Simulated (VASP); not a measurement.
## W: single point with PBEsol

W, a slab with vacuum:

```xyz
6
Lattice="2.8270 0.0000 0.0000 0.0000 2.8270 0.0000 0.0000 0.0000 24.9950" Properties=species:S:1:pos:R:3 pbc="T T T"
W     1.4135    1.4135    7.5000
W     0.0000    0.0000    9.4990
W     1.4135    1.4135   11.4980
W     0.0000    0.0000   13.4970
W     1.4135    1.4135   15.4960
W     0.0000    0.0000   17.4950
```

```json
{
  "Program": "VASP 6.6.1",
  "Task": "single point",
  "Functional": "PBEsol",
  "Potentials or basis": "VASP PAW PBE potentials, release 64 (W_sv)",
  "Cutoff": "520 eV",
  "k mesh": "12 × 12 × 1",
  "Occupations": "gaussian, width 0.1 eV",
  "Spin": "no spin polarisation",
  "Dipole correction": "yes",
  "Further INCAR settings": "ALGO = Fast; EDIFF = 1e-06; NBANDS = 51"
}
```

* Largest force: 0.027 eV/Å
* Band gap on the k mesh: zero (bands 42 and 43 overlap by 2.00 eV)

Forces in eV/Å, atoms in the order of the input:
```
W    0.000  0.000 -0.007
W    0.000  0.000  0.010
W    0.000  0.000  0.027
W    0.000  0.000 -0.027
W    0.000  0.000 -0.010
W    0.000  0.000  0.007
```

Levels at points of the mesh, in eV from the Fermi level:
```
           k point  band 39  band 40  band 41  band 42  band 43  band 44  band 45  band 46
(0.00, 0.00, 0.00)    -0.42    -0.42     0.11     0.11     0.34     0.87     1.11     1.11
(0.50, 0.00, 0.00)    -0.66    -0.66    -0.56    -0.56    -0.13    -0.13     0.61     0.61
(0.50, 0.50, 0.00)     0.85     0.85     1.43     1.43     2.81     2.81     3.11     3.11
```

Run time: 5 min on 1 thread of Intel(R) Xeon(R) 6975P-C (Granite Rapids) (shared host), peak memory 0.42 GiB.

Caveat: the PAW data sets were made with another functional, which shifts forces and pressure a little; spin-orbit coupling is left out, which moves the levels of the heavy elements.
